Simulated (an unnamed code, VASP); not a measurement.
Al3Cu: VASP beside the unnamed code

Contents of POSCAR:

```
Al3Cu
1.0
    2.7784054294      0.0000000000      0.0000000000
    0.0000000000      2.7784054294      0.0000000000
    0.0000000000      0.0000000000      7.5134034100
Al Cu
3 1
Direct
    0.0000000000      0.0000000000      0.5000000000
    0.5000000000      0.5000000000      0.2261155100
    0.5000000000      0.5000000000      0.7738844900
    0.0000000000      0.0000000000      0.0000000000
```

The input INCAR.step1:

```
PREC = Accurate ; ENCUT = 520
ISMEAR = 0 ; SIGMA = 0.1
LREAL = F ; LASPH = T
NELM = 80 ; NBANDS = 18
GGA = PE ; ALGO = Normal
EDIFF = 1E-4 ; LWAVE = T
LCHARG = F
```

Contents of INCAR.step2:

```
PREC = Accurate ; ENCUT = 520
EDIFF = 1E-7 ; ISMEAR = 0
SIGMA = 0.1 ; LREAL = F
LASPH = T ; NELM = 80
ALGO = Normal ; ISIF = 2
LWAVE = F ; LCHARG = T
METAGGA = R2SCAN ; LMIXTAU = T
LELF = T ; LVHAR = T
NBANDS = 18 ; ISTART = 1
```

File KPOINTS:

```
regular mesh
0
Gamma
  20 20 8
```

Input for the unnamed code:

```yaml
crystal:
  lattice:
    - [2.7784054294, 0.0, 0.0]
    - [0.0, 2.7784054294, 0.0]
    - [0.0, 0.0, 7.51340341]
  atoms:
    - { symbol: Al, position: [0.0, 0.0, 0.5] }
    - { symbol: Al, position: [0.5, 0.5, 0.22611551] }
    - { symbol: Al, position: [0.5, 0.5, 0.77388449] }
    - { symbol: Cu, position: [0.0, 0.0, 0.0] }
basis:
  ecutwfc: 500
kpoints:
  mp_grid: { grid: [20, 20, 8] }
hamiltonian:
  xc: r2scan
scf:
  occupations: { method: gaussian, width: 0.1 }
output:
  forces: true
  stress: true
  eigenvalues: true
```

Alike in both runs: task single point; functional r2SCAN; k mesh 20 × 20 × 8; occupations gaussian, width 0.1 eV; no spin polarisation.

```csv
,VASP,unnamed code
version,VASP 6.6.1,unnamed code
potentials or method,"VASP PAW PBE potentials, release 64 (Al, Cu)","scalar-relativistic, plane waves, PAW"
plane-wave cutoff (eV),520,500
valence electrons in the cell,20,28
```

```tsv
	VASP	unnamed code	unnamed code less VASP
gap on the k mesh at the Fermi level (eV)	none	none	-
pressure (GPa)	0.3	0.5	+0.19
traceless stress, the component that is largest in VASP (GPa)	0.63	0.65	+0.015
rms of the force components (eV/Å)	0.034	0.042	+0.0083
```

VASP's potentials were made for PBE, not for r2SCAN. Atom by atom the forces differ by 0.008 eV/Å (rms over components). A gap of «none» marks a metal or a gap that the smearing closes. With one functional, cell and mesh, what is left measures potentials, basis and numerics. VASP's potentials hold 20 valence electrons a cell and the unnamed code's 28, so a difference there can come from the potentials and not from the codes.

Run times:

- unnamed code: 101 s of wall time on 1 thread of an AMD EPYC (Zen 3), started by `dft run input.yaml --threads 1 --pin off --max-ram 2560MiB --backend cpu --events-out ev --progress --plain --runs-dir out`.

Each time is that of a single run on a shared host, so it is rough. A run may also have computed things that aren't shown. The unnamed code was a development build. These times show the scale of the cost.
